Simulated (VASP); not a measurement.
A run of VASP 6.6.1:

The input POSCAR:

```
ZnSnP2
1.0
   -2.8237507000      2.8237507000      5.6621699000
    2.8237507000     -2.8237507000      5.6621699000
    2.8237507000      2.8237507000     -5.6621699000
Zn Sn P
2 2 4
Direct
    0.7500000000      0.2500000000      0.5000000000
    0.0000000000      0.0000000000      0.0000000000
    0.2500000000      0.7500000000      0.5000000000
    0.5000000000      0.5000000000      0.0000000000
    0.3750000000      0.3536230800      0.4786230800
    0.6463769200      0.1250000000      0.0213769200
    0.1036230800      0.6250000000      0.9786230800
    0.8750000000      0.8963769200      0.5213769200
```

Contents of INCAR.step1:

```
SYSTEM = ZnSnP2
  PREC = Accurate
  ENCUT = 550
  ISMEAR = 0
  SIGMA = 0.1
  LREAL = .False.
  LASPH = .True.
  NELM = 120
  NBANDS = 46
  GGA = PE
  ALGO = Normal
  EDIFF = 1E-5
  LWAVE = .True.
  LCHARG = .False.
  GGA_COMPAT = .False.
```

The input INCAR.step2:

```
SYSTEM = ZnSnP2
  PREC = Accurate
  ENCUT = 550
  EDIFF = 1E-6
  ISMEAR = 0
  SIGMA = 0.1
  LREAL = .False.
  LASPH = .True.
  NELM = 120
  ALGO = Normal
  ISIF = 2
  LWAVE = .False.
  LCHARG = .False.
  METAGGA = R2SCAN
  LMIXTAU = .True.
  NBANDS = 46
  ISTART = 1
  GGA_COMPAT = .False.
```

The input KPOINTS:

```
regular mesh
0
Gamma
  4 4 4
  0 0 0
```

Potentials or basis: VASP PAW PBE potentials, release 64 (Zn, Sn_d, P).

Run with:

```sh
$ cat potpaw_PBE.64/Zn/POTCAR potpaw_PBE.64/Sn_d/POTCAR potpaw_PBE.64/P/POTCAR > POTCAR
$ cp INCAR.step1 INCAR
$ mpirun -np 1 vasp_std > vasp.out
$ cp INCAR.step2 INCAR
$ mpirun -np 1 vasp_std > vasp.out
```

Hardware: 1 thread of Intel(R) Xeon(R) Platinum 8375C CPU @ 2.90GHz (Ice Lake), with other jobs on the host.

Q: How long does it take, and how much memory?

A: Wall time 9.1 min on 1 thread of Intel(R) Xeon(R) Platinum 8375C CPU @ 2.90GHz (Ice Lake), on a shared host, peak memory 0.48 GiB. Counts: k points 13.
